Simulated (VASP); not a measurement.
Set up this calculation in VASP 6.6.1, as the native input.

```
Task                   : single point
Functional             : LDA
Potentials or basis    : VASP PAW LDA potentials, release 64 (Si)
Cutoff                 : 500 eV
k mesh                 : 12 × 12 × 12
Occupations            : gaussian, width 0.02 eV
Spin                   : no spin polarisation
Dipole correction      : no
Further INCAR settings : ALGO = Normal; EDIFF = 1e-06; NBANDS = 11
```

The structure of Si lies in POSCAR:

```
Si
1.0
    0.0000000000      2.7009711439      2.7009711439
    2.7009711439      0.0000000000      2.7009711439
    2.7009711439      2.7009711439      0.0000000000
Si
2
Direct
    0.7500000000      0.7500000000      0.7500000000
    0.5000000000      0.5000000000      0.5000000000
```

These files were run (other wordings do the same):

INCAR

```
  PREC = Accurate
  ENCUT = 500
  EDIFF = 1E-6
  ISMEAR = 0
  SIGMA = 0.02
  LREAL = False
  LASPH = True
  NELM = 120
  ALGO = Normal
  ISIF = 2
  LWAVE = False
  LCHARG = True
  LELF = True
  LVHAR = True
  NBANDS = 11
  GGA_COMPAT = False
```

KPOINTS

```
regular mesh
0
Gamma
  12 12 12
```

Potentials or basis: VASP PAW LDA potentials, release 64 (Si).

Run with:

```console
$ cat potpaw_LDA.64/Si/POTCAR > POTCAR
$ mpirun -np 1 vasp_std > vasp.out
```

It gave:

The pressure is 0.0 GPa and the band gap on the k mesh is 0.44 eV (least direct gap 2.53 eV).

Wall time 26 s on 1 thread of Intel Xeon 8481C (shared host), peak memory 0.14 GiB.
